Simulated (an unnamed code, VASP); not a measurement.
## CoSi: VASP beside the unnamed code

```
CELL_PARAMETERS angstrom
4.57388 0.00000 0.00000
0.00000 4.57388 0.00000
0.00000 0.00000 4.57388
ATOMIC_POSITIONS crystal
Co 0.13810 0.13810 0.13810
Co 0.36190 0.86190 0.63810
Co 0.63810 0.36190 0.86190
Co 0.86190 0.63810 0.36190
Si 0.84102 0.84102 0.84102
Si 0.65898 0.15898 0.34102
Si 0.34102 0.65898 0.15898
Si 0.15898 0.34102 0.65898
```

Alike in both runs: functional PBE; k mesh 8 × 8 × 8; occupations gaussian, width 0.1 eV; no spin polarisation.

The unnamed code relaxed the structure, and its values are those at the end. VASP's run is a single point on that final structure, the one shown.

```csv
,VASP,unnamed code
version,VASP 6.6.1,unnamed code
potentials or method,"VASP PAW PBE potentials, release 64 (Co, Si)","scalar-relativistic, plane waves, PAW"
plane-wave cutoff (eV),520,420
valence electrons in the cell,52,84
```

|  | VASP | unnamed code | unnamed code less VASP |
| --- | --- | --- | --- |
| gap on the k mesh at the Fermi level (eV) | none | none | - |
| pressure (GPa) | -16.2 | -16.2 | +0.02 |

A gap of «none» marks a metal or a gap that the smearing closes. VASP's potentials hold 52 valence electrons a cell and the unnamed code's 84, so a difference there can come from the potentials and not from the codes. The unnamed code's warnings: stress scf threshold loose.

Time and hardware:

|  | VASP | unnamed code |
| --- | --- | --- |
| wall time | not given | 64 s |
| run on | 1 core | 2 threads |
| processor | AMD EPYC 9R45 (Zen 5) | Intel Xeon Platinum 8259CL (Skylake/Cascade Lake) |
| launch command | `mpirun -np 1 vasp_std > vasp.out` | `dft run input.yaml --threads 2 --pin off --max-ram 5120MiB --backend cpu --events-out ev --progress --plain --runs-dir out` |

Each run was timed once on a shared host, so it is rough. The unnamed code's time covers its whole relaxation, of 5 steps. The unnamed code was a development build. These times show the scale of the cost.
